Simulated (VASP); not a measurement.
Runs of VASP 6.6.1 on Mg. The structure is that of space group P6_3/mmc (No. 194), or close to it. The cells are those of the table. 

```tsv
task	level	potentials or basis	cell	k mesh	cutoff (eV)	grid for exact exchange (PRECFOCK)	share of exact exchange	screening parameter	gap on the mesh (eV)	pressure (GPa)
electric field gradients	PBEsol	VASP PAW PBE potentials, release 64 (Mg)	a = 3.209, b = 3.209, c = 5.210 Å, angles 90.0, 90.0, 120.0°, 2 atoms	4 × 4 × 3	520	-	-	-	none	-1.2
electric field gradients	HSE06	VASP PAW PBE potentials, release 64 (Mg)	a = 3.209, b = 3.209, c = 5.210 Å, angles 90.0, 90.0, 120.0°, 2 atoms	6 × 6 × 3	520	Normal	0.25	0.2079 1/Å	none	-0.6
single point	PBEsol	VASP PAW PBE potentials, release 64 (Mg)	a = 3.209, b = 3.209, c = 5.210 Å, angles 90.0, 90.0, 120.0°, 2 atoms	12 × 12 × 7	600	-	-	-	none	-1.2
single point	PBEsol	VASP PAW PBE potentials, release 64 (Mg)	a = 3.231, b = 3.231, c = 5.245 Å, angles 90.0, 90.0, 120.0°, 2 atoms	12 × 12 × 6	600	-	-	-	none	(a)
relaxation of the atoms	PBEsol	VASP PAW PBE potentials, release 64 (Mg)	atoms relaxed from a = 3.209, b = 3.209, c = 5.210 Å, angles 90.0, 90.0, 120.0°, 2 atoms	12 × 12 × 7	520	-	-	-	none	-1.2
electric field gradients	LDA	VASP PAW LDA potentials, release 64 (Mg)	a = 3.209, b = 3.209, c = 5.210 Å, angles 90.0, 90.0, 120.0°, 2 atoms	12 × 12 × 7	520	-	-	-	none	-2.8
```

Alike in all rows: no spin polarisation; smearing fermi-dirac 0.05 eV.

Fill in the values left out.

(a) -1.8.

Caveats: some runs use coarse meshes; the PAW data sets were made with another functional, which shifts forces and pressure a little (at least some runs).

A gap of «none» marks levels without a gap at the run's occupations.

Timing: 6 timed runs behind this (inputs of 2 atoms) needed 6.9 s to 3.5 min of wall time each (median 20 s), on one MPI rank of Intel Xeon 8481C. Among them: PBEsol relaxation, 11 s; PBEsol single point (2 runs), 26 to 37 s each. Launch command: `mpirun -np 1 vasp_std > vasp.out`. This isn't a like-for-like benchmark. The hosts were shared with other jobs, which can slow a run.
